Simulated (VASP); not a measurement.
Wanted: the native input for a VASP 6.6.1 run.

```
Task                   : single point
Functional             : PBE
Potentials or basis    : VASP PAW PBE potentials, release 64 (W_sv, O)
Cutoff                 : 520 eV
k mesh                 : 5 × 5 × 1
Occupations            : gaussian, width 0.1 eV
Spin                   : no spin polarisation
Dipole correction      : yes
Further INCAR settings : ALGO = Normal; EDIFF = 1e-07; NBANDS = 99
```

The structure of W12O lies in POSCAR:

```
W12O
1.0
    5.5140853207      0.0000000000      0.0000000000
   -1.8380284402      5.1987294965      0.0000000000
    0.0000000000      0.0000000000     21.3560050645
W O
12 1
Direct
    0.2500000000      0.2500000000      0.1873009483
    0.2500000000      0.7500000000      0.1873009483
    0.7500000000      0.2500000000      0.1873009483
    0.7500000000      0.7500000000      0.1873009483
    0.0000000000      0.0000000000      0.2892877541
    0.0000000000      0.5000000000      0.2892877541
    0.5000000000      0.0000000000      0.2892877541
    0.5000000000      0.5000000000      0.2892877541
    0.2500000000      0.2500000000      0.3912719181
    0.2500000000      0.7500000000      0.3912719181
    0.7500000000      0.2500000000      0.3912719181
    0.7500000000      0.7500000000      0.3912719181
    0.5000000000      0.5000000000      0.5050572442
```

One way to write it, as run:

INCAR

```
SYSTEM = W12O
  ALGO = Normal
  DIPOL = 0.5 0.5 0.306
  EDIFF = 1E-7
  ENCUT = 520
  GGA = PE
  IDIPOL = 3
  ISIF = 2
  ISMEAR = 0
  LASPH = .TRUE.
  LCHARG = .FALSE.
  LDIPOL = .TRUE.
  LREAL = .FALSE.
  LWAVE = .FALSE.
  NBANDS = 99
  NELM = 100
  PREC = Accurate
  SIGMA = 0.1
```

KPOINTS

```
k-points
0
G
  5 5 1
  0 0 0
```

Potentials or basis: VASP PAW PBE potentials, release 64 (W_sv, O).

Run with:

```console
$ cat potpaw_PBE.64/W_sv/POTCAR potpaw_PBE.64/O/POTCAR > POTCAR
$ mpirun -np 1 vasp_std > vasp.out
```

Results of the run:

The largest force is 4.170 eV/Å. The band gap on the k mesh is zero (bands 87 and 88 overlap by 1.16 eV).

Caveat: spin-orbit coupling is left out, which moves the levels of the heavy elements.

Wall time 72 min on 1 thread of Intel Xeon 8259CL, with other jobs on the host, peak memory 0.81 GiB.
